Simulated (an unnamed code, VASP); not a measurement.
# Two plane-wave programs on Co

File INCAR:

```
SYSTEM = Co
PREC = Accurate ; ENCUT = 520
EDIFF = 1E-7 ; ISMEAR = -1
SIGMA = 0.05 ; LREAL = .FALSE.
LASPH = .TRUE. ; NELM = 150
ALGO = Normal ; ISIF = 2
LWAVE = .FALSE. ; LCHARG = .FALSE.
ISPIN = 2 ; MAGMOM = -1.736 -1.736
LORBIT = 11 ; LMAXMIX = 4
GGA = B5 ; ALDAX = 1.0
AGGAX = 1.0 ; AGGAC = 1.0
ALDAC = 0.0 ; NBANDS = 20
```

The input KPOINTS:

```
regular mesh
0
G
  12 12 12
  0 0 0
```

POSCAR

```
Co
1.0
    0.0000000000      2.5433351057      2.5433351057
    2.5433351057      0.0000000000      2.5433351057
    2.5433351057      2.5433351057      0.0000000000
Co
2
Direct
    0.1250000000      0.1250000000      0.1250000000
    0.8750000000      0.8750000000      0.8750000000
```

Input for the unnamed code:

```yaml
crystal:
  lattice:
    - [0.0, 2.5433351057, 2.5433351057]
    - [2.5433351057, 0.0, 2.5433351057]
    - [2.5433351057, 2.5433351057, 0.0]
  atoms:
    - { symbol: Co, position: [0.125, 0.125, 0.125], spin: -1.736 }
    - { symbol: Co, position: [0.875, 0.875, 0.875], spin: -1.736 }
hamiltonian:
  xc: blyp
  pseudopotentials:
    kind: paw
    paw:
      Co: "pseudopotentials/Co.paw"
basis:
  ecutwfc: 420
  fft_grid_basis: typed
kpoints:
  mp_grid: { grid: [12, 12, 12], shift: [0, 0, 0] }
magnetization:
  spin_polarized: true
scf:
  occupations: { method: fermi_dirac, width: 0.05 }
  lower_state_search: "off"
output:
  stress: true
  write_density: true
  write_potential: true
  elf: true
  volumetric_format: npy
```

Alike in both runs: task single point; functional BLYP; k mesh 12 × 12 × 12; occupations fermi-dirac, width 0.05 eV; collinear spin.

|  | VASP | unnamed code |
| --- | --- | --- |
| version | VASP 6.6.1 | unnamed code |
| potentials or method | VASP PAW PBE potentials, release 64 (Co) | plane waves (420 eV) with PAW, scalar-relativistic |
| plane-wave cutoff (eV) | 520 | 420 |
| valence electrons in the cell | 18 | 34 |

|  | VASP | unnamed code | unnamed code less VASP |
| --- | --- | --- | --- |
| pressure (GPa) | 3.7 | 4.1 | +0.40 |
| net moment per atom (μB) | 1.69 | 1.70 | +0.008 |
| size of the moment on the site where the two differ most (μB) | 1.68 | 1.71 | +0.029 |

VASP's potentials were made for PBE, not for BLYP. Site moments also hang on the region over which each program counts them. VASP's potentials hold 18 valence electrons a cell and the unnamed code's 34, so a difference there can come from the potentials and not from the codes.
